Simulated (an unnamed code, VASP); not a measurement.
# Two plane-wave programs on CaCuC6N6

```
Ca Cu C N
1.0
     0.00000    5.59263    5.59263
     5.59263    0.00000    5.59263
     5.59263    5.59263    0.00000
Ca Cu C N
1 1 6 6
Direct
  0.50000 0.50000 0.50000
  0.00000 0.00000 0.00000
  0.82394 0.17606 0.17606
  0.17606 0.82394 0.17606
  0.17606 0.17606 0.82394
  0.17606 0.82394 0.82394
  0.82394 0.17606 0.82394
  0.82394 0.82394 0.17606
  0.72000 0.28000 0.28000
  0.28000 0.72000 0.28000
  0.28000 0.28000 0.72000
  0.28000 0.72000 0.72000
  0.72000 0.28000 0.72000
  0.72000 0.72000 0.28000
```

Alike in both runs: functional PBE; k mesh 4 × 4 × 4; occupations gaussian, width 0.1 eV; collinear spin.

The unnamed code relaxed the structure, and its values are those at the end. VASP's run is a single point on that final structure, the one shown.

|  | VASP | unnamed code |
| --- | --- | --- |
| version | VASP 6.6.1 | unnamed code |
| potentials or method | VASP PAW PBE potentials, release 64 (Ca_sv, Cu, C, N) | scalar-relativistic, plane waves, PAW |
| plane-wave cutoff (eV) | 600 | 420 |
| valence electrons in the cell | 75 | 83 |

```tsv
	VASP	unnamed code	unnamed code less VASP
gap on the k mesh at the Fermi level (eV)	none	none	-
pressure (GPa)	0.4	0.0	-0.40
rms of the force components (eV/Å)	0.227	0.011	-0.2158
net moment per atom (μB)	0.07	0.07	0.000
size of the moment on the site where the two differ most (μB)	0.08	0.04	-0.046
```

Site moments also hang on the region over which each program counts them. A gap of «none» marks a metal or a gap that the smearing closes. One of these differences is far larger than is usual between the two programs; its cause wasn't traced. The functional is the same, so the differences come from potentials, cutoffs and numerics. VASP's potentials hold 75 valence electrons a cell and the unnamed code's 83, so a difference there can come from the potentials and not from the codes.

Noted on VASP's run: the standard files for N, O and F lose accuracy on very short bonds.

How long it took:

- unnamed code: 127 s of wall time on 1 thread of an Intel Xeon Platinum 8488C (Sapphire Rapids), started by `dft run input.yaml --threads 1 --pin off --max-ram 2560MiB --backend cpu --events-out ev --progress --plain --runs-dir out`.

Each run was timed once on a host shared with other jobs, which can slow it. The unnamed code's time covers its whole relaxation, of 8 steps. The unnamed code was a development build.
